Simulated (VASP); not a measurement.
The system is MgSnO2.

```
Mg Sn O
1.0
     4.01461   -0.03730   -0.02284
    -0.03730    4.02876    0.00451
    -0.05363    0.01060    9.46494
Mg Sn O
2 2 4
Direct
  0.00048 0.47722 0.50192
  0.50893 0.98994 0.51347
  0.00030 0.54252 0.12520
  0.54233 0.01938 0.88957
  0.52075 0.51665 0.48823
  0.98595 0.01457 0.48004
  0.47839 0.46829 0.01548
  0.96287 0.97142 0.98609
```

```yaml
Program: VASP 6.6.1
Task: relaxation of cell and atoms
Functional: PBE
Potentials_or_basis: VASP PAW PBE potentials, release 64 (Mg, Sn_d, O)
Cutoff: 600 eV
k_mesh: 4 × 4 × 2
Occupations: gaussian, width 0.1 eV
Spin: no spin polarisation
```

At the start: pressure 1.0 GPa; volume 19.13 Å³/atom.

Problem. How do energy, volume and symmetry change on relaxing?

Solution. Over 44 steps the energy falls by 145.4 meV/atom and the volume is 17.88 Å³/atom (-6.5 %); space group P1 (No. 1, to 0.1 Å) before, P2_1/m (No. 11, to 0.1 Å).

The path:
```csv
step,energy change (eV),largest force (eV/Å),pressure (GPa),volume (Å³)
1,0.0000,3.2252,1.03,153.07
3,-0.6945,0.8690,-3.76,155.54
5,-0.9037,0.6647,0.73,147.43
7,-0.9913,0.5386,0.13,147.04
9,-1.0384,0.3048,-0.83,147.43
11,-1.0573,0.3030,0.44,145.19
13,-1.0688,0.1962,-0.05,145.46
15,-1.0734,0.1230,-0.16,145.36
17,-1.0759,0.1305,0.22,144.61
19,-1.0803,0.2460,-0.44,144.94
21,-1.0836,0.2465,-0.44,144.69
23,-1.0921,0.2443,-0.48,143.53
25,-1.1049,0.2332,0.82,141.15
27,-1.1262,0.2818,0.44,140.89
29,-1.1306,0.3871,0.19,140.74
31,-1.1483,0.2283,-0.37,141.16
33,-1.1545,0.1233,0.47,140.30
35,-1.1595,0.0721,0.02,141.34
37,-1.1610,0.0601,0.05,141.71
39,-1.1619,0.0492,0.06,142.08
41,-1.1625,0.0547,-0.08,142.67
43,-1.1630,0.0469,0.06,142.85
44,-1.1632,0.0147,-0.02,143.06
```

Final structure:
```xyz
8
Lattice="3.7884 0.0000 -0.0271 -0.0006 3.9851 0.0033 -0.0630 0.0044 9.4766" Properties=species:S:1:pos:R:3 pbc="T T T"
Mg   -0.0243    1.9950    4.5201
Mg    1.8716    0.0025    4.9634
Sn    0.0001    1.9904    1.1514
Sn    1.8150    0.0065    8.2934
O     1.8740    1.9943    5.1511
O    -0.0267    0.0026    4.3345
O     1.8222    1.9967    9.4037
O     3.7799    3.9850    0.0175
```

Cost: the PBE cell relaxation behind this (8 atoms in its input) took 50 min (wall time) on one MPI rank of virtual AMD Turin. Command: `mpirun -np 1 vasp_std > vasp.out`. The host was shared with other jobs, which can slow a run.
